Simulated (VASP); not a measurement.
Input of a VASP 6.6.1 run:

The input INCAR:

```
SYSTEM = CsBr
PREC = Accurate
ENCUT = 500
EDIFF = 1E-6
ISMEAR = 0
SIGMA = 0.01
LREAL = .FALSE.
LASPH = .TRUE.
NELM = 120
ALGO = Normal
ISIF = 2
LWAVE = .FALSE.
LCHARG = .TRUE.
GGA = PE
LELF = .TRUE.
LVHAR = .TRUE.
NBANDS = 15
GGA_COMPAT = .FALSE.
```

KPOINTS

```
Automatic mesh
0
G
  4 4 4
  0 0 0
```

Contents of POSCAR:

```
CsBr
1.0
    0.0000000000      4.0546772304      4.0546772304
    4.0546772304      0.0000000000      4.0546772304
    4.0546772304      4.0546772304      0.0000000000
Cs Br
1 1
Direct
    0.0000000000      0.0000000000      0.0000000000
    0.2500000000      0.2500000000      0.2500000000
```

Potentials or basis: VASP PAW PBE potentials, release 64 (Cs_sv, Br).

Run with:

```sh
$ cat potpaw_PBE.64/Cs_sv/POTCAR potpaw_PBE.64/Br/POTCAR > POTCAR
$ mpirun -np 1 vasp_std > vasp.out
```

Task: What does it give for the band gap on the k mesh?

Result: 4.00 eV (least direct gap 4.21 eV).

Task: What does it give for the pressure?

Result: 0.2 GPa.

Caveat: the structure was generated, so it needn't be the stable form of CsBr; spin-orbit coupling is left out, which moves the levels of the heavy elements. A k mesh can miss the band edges.

Run time: the PBE single point behind this (2 atoms in its input) took 18 s (wall time) on one MPI rank of Intel Xeon Platinum 8375C (Ice Lake). The host was shared, so the time is rough.
